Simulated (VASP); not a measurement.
# CoO (P1) in VASP: further runs

CoO is run at these levels: PBE+U; tasks: single point.

Program: VASP 6.6.1. These are calculated values, not measurements. Logs are shortened: lines on timing, memory, paths and dates and some standing lists are left out, and cuts for length are marked.

## (1) The cell of the first run

The typed cell holds 2 atoms: a = 3.012 Å, b = 3.012 Å, c = 3.012 Å, α = 60.00°, β = 60.00°, γ = 60.00°.

## (2) Single point, PBE+U, collinear spin, ferromagnetic start

INCAR

```
SYSTEM = CoO
ALGO = Normal ; EDIFF = 1E-7
ENCUT = 520 ; GGA = PE
ISIF = 2 ; ISMEAR = -1
ISPIN = 2 ; LASPH = .True.
LCHARG = .True. ; LDAU = .True.
LDAUJ = 0 0 ; LDAUL = 2 -1
LDAUPRINT = 1 ; LDAUTYPE = 2
LDAUU = 4 0 ; LELF = .True.
LMAXMIX = 4 ; LORBIT = 11
LREAL = .False. ; LVHAR = .True.
LWAVE = .False. ; MAGMOM = 2.86 0.23
NBANDS = 18 ; NELM = 150
PREC = Accurate ; SIGMA = 0.1
```

KPOINTS

```
k-points
0
Gamma
  9 9 9
  0 0 0
```

POSCAR

```
CoO
1.0
    0.0000000000      2.1300000000      2.1300000000
    2.1300000000      0.0000000000      2.1300000000
    2.1300000000      2.1300000000      0.0000000000
Co O
1 1
Direct
    0.0000000000      0.0000000000      0.0000000000
    0.4844650000      0.4996800000      0.4933270000
```

Potentials or basis: VASP PAW PBE potentials, release 64 (Co, O).

On the command line:

```console
cat potpaw_PBE.64/Co/POTCAR potpaw_PBE.64/O/POTCAR > POTCAR
mpirun -np 1 vasp_std > vasp.out
```

OUTCAR:

```text
SYSTEM = CoO
   EDIFF = 1E-7
   ENCUT = 520
   GGA = PE
   ISIF = 2
   ISMEAR = -1
   ISPIN = 2
   LASPH = .True.
   LORBIT = 11
   LREAL = .False.
   NELM = 150
   PREC = Accurate

 ion  position               nearest neighbor table
   1  0.000  0.000  0.000-   2 2.08   2 2.10   2 2.12   2 2.15   2 2.16   2 2.18
   2  0.484  0.500  0.493-   1 2.08   1 2.10   1 2.12   1 2.15   1 2.16   1 2.18

  LATTYP: Found a face centered cubic cell.
 ALAT       =     4.2600000000

  Lattice vectors:

 A1 = (   0.0000000000,   2.1300000000,   2.1300000000)
 A2 = (   2.1300000000,   0.0000000000,   2.1300000000)
 A3 = (   2.1300000000,   2.1300000000,   0.0000000000)

Analysis of symmetry for initial positions (statically):
=====================================================================
 Subroutine PRICEL returns:
 Original cell was already a primitive cell.

 Routine SETGRP: Setting up the symmetry group for a
 face centered cubic supercell.

 Subroutine GETGRP returns: Found  1 space group operations
 (whereof  1 operations were pure point group operations)
 out of a pool of 48 trial point group operations.

The static configuration has the point symmetry C_1 .

Analysis of symmetry for dynamics (positions and initial velocities):
=====================================================================
 Subroutine PRICEL returns:
 Original cell was already a primitive cell.

 Routine SETGRP: Setting up the symmetry group for a
 face centered cubic supercell.

 Subroutine GETGRP returns: Found  1 space group operations
 (whereof  1 operations were pure point group operations)
 out of a pool of 48 trial point group operations.

The dynamic configuration has the point symmetry C_1 .

Analysis of structural, dynamic, and magnetic symmetry:
=====================================================================
 Subroutine PRICEL returns:
 Original cell was already a primitive cell.

 Routine SETGRP: Setting up the symmetry group for a
 face centered cubic supercell.

 Subroutine GETGRP returns: Found  1 space group operations
 (whereof  1 operations were pure point group operations)
 out of a pool of 48 trial point group operations.

The overall configuration has the point symmetry C_1 .

 Subroutine INISYM returns: Found  1 space group operations
 (whereof  1 operations are pure point group operations),
 and found     1 'primitive' translations

----------------------------------------------------------------------------------------

                                     Primitive cell

  volume of cell :      19.3272

  direct lattice vectors                    reciprocal lattice vectors
     0.000000000  2.130000000  2.130000000    -0.234741784  0.234741784  0.234741784
     2.130000000  0.000000000  2.130000000     0.234741784 -0.234741784  0.234741784
     2.130000000  2.130000000  0.000000000     0.234741784  0.234741784 -0.234741784

  length of vectors
     3.012274888  3.012274888  3.012274888     0.406584697  0.406584697  0.406584697

  position of ions in fractional coordinates (direct lattice)
     0.000000000  0.000000000  0.000000000
     0.484465000  0.499680000  0.493327000

  ion indices of the primitive-cell ions
   primitive index   ion index
                 1           1
                 2           2

----------------------------------------------------------------------------------------

 KPOINTS: k-points

Automatic generation of k-mesh.
 Grid dimensions read from file:
 generate k-points for:    9    9    9

[... 62 lines left out ...]
   NELM   =    150;   NELMIN=  2; NELMDL= -5     # of ELM steps
   EDIFF  = 0.1E-06   stopping-criterion for ELM
   LREAL  =      F    real-space projection
   EDIFFG = 0.1E-05   stopping-criterion for IOM
   NSW    =      0    number of steps for IOM
   IBRION =     -1    ionic relax: 0-MD 1-quasi-New 2-CG
   NFREE  =      0    steps in history (QN), initial steepest desc. (CG)
   ISIF   =      2    stress and relaxation
   ISYM   =      2    0-nonsym 1-usesym 2-fastsym
   POTIM  = 0.5000    time-step for ionic-motion
   TEBEG  =    0.0;   TEEND  =   0.0 temperature during run
   PSTRESS=    0.0 pullay stress
   NELECT =      15.0000    total number of electrons
   NUPDOWN=      -1.0000    fix difference up-down
   EMIN   =  10.00;   EMAX   =-10.00  energy-range for DOS
   EFERMI =   0.00;   METHOD = LEGACY
   ISMEAR =    -1;   SIGMA  =   0.10  broadening in eV -4-tet -1-fermi 0-gaus
   EFERMI_NEDOS =   21; number of points for ismear=-14 and -15
   IALGO  =     38    algorithm
   IMIX   =      4    mixing-type and parameters
     AMIX     =   0.40;   BMIX     =  1.00
     AMIX_MAG =   1.60;   BMIX_MAG =  1.00
  volume/ion in A,a.u.               =       9.66        65.21
  Fermi-wavevector in a.u.,A,eV,Ry     =   1.504466  2.843028 30.795662  2.263417
  Thomas-Fermi vector in A             =   2.615442
   LORBIT       =     11    0 simple, 1 ext, 2 COOP (PROOUT), +10 PAW based schemes
 LDA+U is selected, type is set to LDAUTYPE =  2
   angular momentum for each species LDAUL =     2   -1
   U (eV)           for each species LDAUU =   4.0  0.0
   J (eV)           for each species LDAUJ =   0.0  0.0
   GGA     = PE    functional components
   LHFCALC =     F    Hartree Fock is set to
   AEXX    =    0.0000 exact exchange contribution
   IVDW    =     0    specifies the selected vdW correction
   LEPSILON=     F    determine dielectric tensor
   LRPA    =     F    only Hartree local field effects (RPA)
 spin polarized calculation
  energy-cutoff  :      520.00
  volume of cell :       19.33
 maximum number of plane-waves:       534
   NGX = 11   NGY = 11   NGZ = 11

atom =   1  type =  1  l = 2

 onsite density matrix

spin component  1

  0.9703 -0.0000  0.0001 -0.0000  0.0000
 -0.0000  0.9704 -0.0001 -0.0000  0.0001
  0.0001 -0.0001  1.0132 -0.0000  0.0001
 -0.0000 -0.0000 -0.0000  0.9702 -0.0000
  0.0000  0.0001  0.0001 -0.0000  1.0133

spin component  2

  0.6610 -0.0000  0.0002 -0.0002 -0.0000
 -0.0000  0.6610 -0.0002 -0.0001  0.0004
  0.0002 -0.0002  0.1265 -0.0000  0.0005
 -0.0002 -0.0001 -0.0000  0.6609 -0.0001
 -0.0000  0.0004  0.0005 -0.0001  0.1265

 occupancies and eigenvectors

  o =  0.1260  v =  0.0000  0.0000  0.0000  0.0000  0.0000  0.0003 -0.0008 -0.7185  0.0001  0.6956      0.0000  0.0000  0.0000  0.0000  0.0000  0.0000  0.0000  0.0000  0.0000  0.0000
  o =  0.1270  v =  0.0000  0.0000  0.0000  0.0000  0.0000 -0.0002 -0.0002  0.6956  0.0002  0.7185      0.0000  0.0000  0.0000  0.0000  0.0000  0.0000  0.0000  0.0000  0.0000  0.0000
  o =  0.6608  v =  0.0000  0.0000  0.0000  0.0000  0.0000 -0.5888 -0.3382 -0.0000 -0.7342 -0.0000      0.0000  0.0000  0.0000  0.0000  0.0000  0.0000  0.0000  0.0000  0.0000  0.0000
  o =  0.6611  v =  0.0000  0.0000  0.0000  0.0000  0.0000 -0.3382  0.9280 -0.0005 -0.1562  0.0007      0.0000  0.0000  0.0000  0.0000  0.0000  0.0000  0.0000  0.0000  0.0000  0.0000
  o =  0.6612  v =  0.0000  0.0000  0.0000  0.0000  0.0000 -0.7342 -0.1563 -0.0003  0.6607 -0.0002      0.0000  0.0000  0.0000  0.0000  0.0000  0.0000  0.0000  0.0000  0.0000  0.0000
  o =  0.9702  v =  0.1256  0.0296  0.0003  0.9916  0.0007  0.0000  0.0000  0.0000  0.0000  0.0000      0.0000  0.0000  0.0000  0.0000  0.0000  0.0000  0.0000  0.0000  0.0000  0.0000
  o =  0.9703  v =  0.9879  0.0878 -0.0013 -0.1277 -0.0004  0.0000  0.0000  0.0000  0.0000  0.0000      0.0000  0.0000  0.0000  0.0000  0.0000  0.0000  0.0000  0.0000  0.0000  0.0000
  o =  0.9704  v =  0.0909 -0.9957 -0.0017  0.0182  0.0029  0.0000  0.0000  0.0000  0.0000  0.0000      0.0000  0.0000  0.0000  0.0000  0.0000  0.0000  0.0000  0.0000  0.0000  0.0000
  o =  1.0132  v = -0.0010  0.0031 -0.7322 -0.0002  0.6811  0.0000  0.0000  0.0000  0.0000  0.0000      0.0000  0.0000  0.0000  0.0000  0.0000  0.0000  0.0000  0.0000  0.0000  0.0000
  o =  1.0133  v =  0.0010  0.0010  0.6811 -0.0009  0.7322  0.0000  0.0000  0.0000  0.0000  0.0000      0.0000  0.0000  0.0000  0.0000  0.0000  0.0000  0.0000  0.0000  0.0000  0.0000

 number of electron      15.0000005 magnetization       2.9821672

 Free energy of the ion-electron system (eV)
  ---------------------------------------------------
  ext. energy  EPLUGINS =         0.00000000
  ---------------------------------------------------
  free energy    TOTEN  =       -11.01978599 eV

  energy without entropy =      -10.90474631  energy(sigma->0) =      -10.96226615

 E-fermi :   7.2554     XC(G=0): -12.3810

 val. band max:        7.2509663632   @ k =  -0.2222  -0.4444  -0.2222
 cond. band min:       7.2573664253   @ k =  -0.2222   0.2222   0.0000
 fundamental gap:      0.0064000621
 Fermi energy:         7.2554227549

 spin component 1

 k-point     1 :       0.0000    0.0000    0.0000
  band No.  band energies     occupation
      1     -12.1069      1.00000
      2       2.3851      1.00000
      3       2.4108      1.00000
      4       2.8934      1.00000
      5       2.9059      1.00000
      6       2.9244      1.00000
[... 1001 lines left out ...]
     17      34.3695      0.00000
     18      36.9291      0.00000

 [... further k-points ...]

------------------------ aborting loop because EDIFF is reached ----------------------------------------

  FORCE on cell =-STRESS in cart. coord.  units (eV):
  Direction    XX          YY          ZZ          XY          YZ          ZX
  --------------------------------------------------------------------------------------
  -------------------------------------------------------------------------------------
  Total       -0.1321775     -0.0744560     -0.1060402     -0.0125773     -0.0287871     -0.0092865
  in kB      -10.9571955     -6.1722183     -8.7904776     -1.0426244     -2.3863796     -0.7698272
  external PRESSURE =      -8.6399638 kB  Pullay stress =       0.0000000 kB

 VOLUME and BASIS-vectors are now :
 -----------------------------------------------------------------------------
  energy-cutoff  :      520.00
  volume of cell :       19.33
      direct lattice vectors                 reciprocal lattice vectors
     0.000000000  2.130000000  2.130000000    -0.234741784  0.234741784  0.234741784
     2.130000000  0.000000000  2.130000000     0.234741784 -0.234741784  0.234741784
     2.130000000  2.130000000  0.000000000     0.234741784  0.234741784 -0.234741784

 POSITION                                       TOTAL-FORCE (eV/Angst)
 -----------------------------------------------------------------------------------
      0.00000      0.00000      0.00000        -0.065699     -0.211935     -0.149886
      2.11510      2.08270      2.09623         0.065699      0.211935      0.149886
 -----------------------------------------------------------------------------------
    total drift:                                0.000082      0.000005     -0.000093

  FREE ENERGIE OF THE ION-ELECTRON SYSTEM (eV)
  ---------------------------------------------------
  free  energy   TOTEN  =       -11.0197859930 eV

  energy  without entropy=      -10.9047463145  energy(sigma->0) =      -10.96226615

 total charge

# of ion       s       p       d       tot
------------------------------------------
    1        0.298   0.364   7.149   7.811
    2        1.552   3.450   0.000   5.002
--------------------------------------------------
tot          1.851   3.814   7.149  12.813

 magnetization (x)

# of ion       s       p       d       tot
------------------------------------------
    1        0.021   0.018   2.699   2.738
    2        0.022   0.215   0.000   0.237
--------------------------------------------------
tot          0.043   0.233   2.699   2.976
```

It took 4 min on 1 thread of AMD EPYC 9R45 (Zen 5), shared host; peak memory 0.27 GiB.

What came out:

| Quantity | Value |
| --- | --- |
| Free energy | -11.0198 eV |
| Pressure | -0.9 GPa |
| Largest force | 0.268 eV/Å |
| Band gap on the k mesh | zero (filled and empty bands overlap) |
| Net moment | 2.98 μB per cell |
| Site moments | Co +2.74; O +0.24 μB |
| Valence electrons inside the program's atomic spheres | Co 7.81; O 5.00 |

Forces in eV/Å, atoms in the order of the input:
```
Co  -0.066 -0.212 -0.150
O    0.066  0.212  0.150
```

Levels at points of the mesh, in eV from the Fermi level:
Spin up:
| k point | band 5 | band 6 | band 7 | band 8 | band 9 | band 10 | band 11 | band 12 | band 13 | band 14 |
| --- | --- | --- | --- | --- | --- | --- | --- | --- | --- | --- |
| (0.00, 0.00, 0.00) | -4.35 | -4.33 | -2.23 | -2.22 | -2.21 | 1.71 | 17.46 | 17.65 | 17.66 | 17.75 |
Spin down:
```tsv
k point	band 2	band 3	band 4	band 5	band 6	band 7	band 8	band 9	band 10	band 11
(0.00, 0.00, 0.00)	-1.90	-1.88	-1.84	-1.12	-1.06	-1.02	2.21	2.22	2.23	17.40
```

Eigenvalues of the final occupation matrices:
```
    site  spin  trace               eigenvalues
site 1 d     1   4.94  0.97 0.97 0.97 1.01 1.01
site 1 d     2   2.24  0.13 0.13 0.66 0.66 0.66
```

Caveat: a cell with one magnetic atom can't hold antiferromagnetic order, which such compounds often take. The state reached can hang on the start; a lower one may exist.

## (3) Single point, PBE+U, collinear spin, ferromagnetic start

INCAR

```
SYSTEM = CoO
PREC = Accurate
ENCUT = 520
EDIFF = 1E-7
ISMEAR = -1
SIGMA = 0.1
LREAL = .False.
LASPH = .True.
NELM = 150
ALGO = Normal
ISIF = 2
LWAVE = .False.
LCHARG = .False.
ISPIN = 2
MAGMOM = 3 0
LORBIT = 11
LMAXMIX = 4
LDAU = .True.
LDAUTYPE = 2
LDAUL = 2 -1
LDAUU = 4 0
LDAUJ = 0 0
LDAUPRINT = 1
GGA = PE
NBANDS = 18
```

KPOINTS

```
Automatic mesh
0
Gamma
  9 9 9
  0 0 0
```

POSCAR is that of step 2.

Potentials or basis: VASP PAW PBE potentials, release 64 (Co, O).

On the command line:

```console
cat potpaw_PBE.64/Co/POTCAR potpaw_PBE.64/O/POTCAR > POTCAR
mpirun -np 1 vasp_std > vasp.out
```

OUTCAR:

```text
SYSTEM = CoO
   PREC = Accurate
   ENCUT = 520
   EDIFF = 1E-7
   ISMEAR = -1
   LREAL = .False.
   LASPH = .True.
   NELM = 150
   ISIF = 2
   ISPIN = 2
   LORBIT = 11
   GGA = PE

 ion  position               nearest neighbor table
   1  0.000  0.000  0.000-   2 2.08   2 2.10   2 2.12   2 2.15   2 2.16   2 2.18
   2  0.484  0.500  0.493-   1 2.08   1 2.10   1 2.12   1 2.15   1 2.16   1 2.18

  LATTYP: Found a face centered cubic cell.
 ALAT       =     4.2600000000

  Lattice vectors:

 A1 = (   0.0000000000,   2.1300000000,   2.1300000000)
 A2 = (   2.1300000000,   0.0000000000,   2.1300000000)
 A3 = (   2.1300000000,   2.1300000000,   0.0000000000)

Analysis of symmetry for initial positions (statically):
=====================================================================
 Subroutine PRICEL returns:
 Original cell was already a primitive cell.

 Routine SETGRP: Setting up the symmetry group for a
 face centered cubic supercell.

[... 231 lines left out ...]
      5       2.9059      1.00000
      6       2.9244      1.00000
[... 1001 lines left out ...]
     17      34.3696      0.00000
     18      36.9292      0.00000

 [... further k-points ...]

------------------------ aborting loop because EDIFF is reached ----------------------------------------

  FORCE on cell =-STRESS in cart. coord.  units (eV):
  Direction    XX          YY          ZZ          XY          YZ          ZX
  --------------------------------------------------------------------------------------
  -------------------------------------------------------------------------------------
  Total       -0.1334035     -0.0761849     -0.1072729     -0.0125927     -0.0287903     -0.0091675
  in kB      -11.0588273     -6.3155411     -8.8926596     -1.0439039     -2.3866476     -0.7599675
  external PRESSURE =      -8.7556760 kB  Pullay stress =       0.0000000 kB

 VOLUME and BASIS-vectors are now :
 -----------------------------------------------------------------------------
  energy-cutoff  :      520.00
  volume of cell :       19.33
      direct lattice vectors                 reciprocal lattice vectors
     0.000000000  2.130000000  2.130000000    -0.234741784  0.234741784  0.234741784
     2.130000000  0.000000000  2.130000000     0.234741784 -0.234741784  0.234741784
     2.130000000  2.130000000  0.000000000     0.234741784  0.234741784 -0.234741784

 POSITION                                       TOTAL-FORCE (eV/Angst)
 -----------------------------------------------------------------------------------
      0.00000      0.00000      0.00000        -0.065702     -0.211923     -0.149881
      2.11510      2.08270      2.09623         0.065702      0.211923      0.149881
 -----------------------------------------------------------------------------------
    total drift:                                0.000082      0.000013     -0.000080

  FREE ENERGIE OF THE ION-ELECTRON SYSTEM (eV)
  ---------------------------------------------------
  free  energy   TOTEN  =       -11.0197860077 eV

  energy  without entropy=      -10.9047467316  energy(sigma->0) =      -10.96226637

 total charge

# of ion       s       p       d       tot
------------------------------------------
    1        0.298   0.364   7.149   7.811
    2        1.552   3.450   0.000   5.002
--------------------------------------------------
tot          1.851   3.814   7.149  12.813

 magnetization (x)

# of ion       s       p       d       tot
------------------------------------------
    1        0.021   0.018   2.699   2.738
    2        0.022   0.215   0.000   0.237
--------------------------------------------------
tot          0.043   0.233   2.699   2.976
```

OSZICAR:

```text
N       E                     dE             d eps       ncg     rms          rms(c)
DAV:   1     0.825258536361E+02    0.82526E+02   -0.70630E+03 27336   0.101E+03
DAV:   2    -0.769711874501E+01   -0.90223E+02   -0.77414E+02 27744   0.223E+02
[... 17 lines left out ...]
DAV:  20    -0.110198730787E+02   -0.71412E-05   -0.25606E-04 32924   0.729E-02    0.690E-02
DAV:  21    -0.110198018933E+02    0.71185E-04   -0.31172E-04 31080   0.796E-02    0.332E-02
DAV:  22    -0.110197858651E+02    0.16028E-04   -0.12032E-04 33282   0.487E-02    0.857E-03
DAV:  23    -0.110197861195E+02   -0.25439E-06   -0.13870E-05 36012   0.187E-02    0.454E-03
DAV:  24    -0.110197860218E+02    0.97715E-07   -0.22039E-06 29674   0.864E-03    0.101E-03
DAV:  25    -0.110197860077E+02    0.14093E-07   -0.20730E-07 14894   0.230E-03
   1 F= -.11019786E+02 E0= -.10962266E+02  d E =-.115039E+00  mag=     2.9822
```

stdout:

```text
POSCAR found type information on POSCAR CoO
 POSCAR found :  2 types and       2 ions
 scaLAPACK will be used
 LDA part: xc-table for (Slater+PW92), standard interpolation
 POSCAR, INCAR and KPOINTS ok, starting setup
 FFT: planning ... GRIDC
 FFT: planning ... GRID_SOFT
 FFT: planning ... GRID
 WAVECAR not read
 entering main loop
```

Wall time 3.8 min (1 thread of AMD EPYC 9R45 (Zen 5), shared host); peak memory 0.27 GiB.

What came out:

```yaml
Free_energy: -11.0198 eV
Pressure: -0.9 GPa
Largest_force: 0.268 eV/Å
Band_gap_on_the_k_mesh: zero (filled and empty bands overlap)
Net_moment: 2.98 μB per cell
Site_moments: Co +2.74; O +0.24 μB
Valence_electrons_inside_the_program's_atomic_spheres: Co 7.81; O 5.00
```

Forces in eV/Å, atoms in the order of the input:
```
Co  -0.066 -0.212 -0.150
O    0.066  0.212  0.150
```

Eigenvalues of the final occupation matrices:
| site | spin | trace | eigenvalues |
| --- | --- | --- | --- |
| site 1 d | 1 | 4.94 | 0.97 0.97 0.97 1.01 1.01 |
| site 1 d | 2 | 2.24 | 0.13 0.13 0.66 0.66 0.66 |

Caveat: a cell with one magnetic atom can't hold antiferromagnetic order, which such compounds often take. The state reached can hang on the start; a lower one may exist.
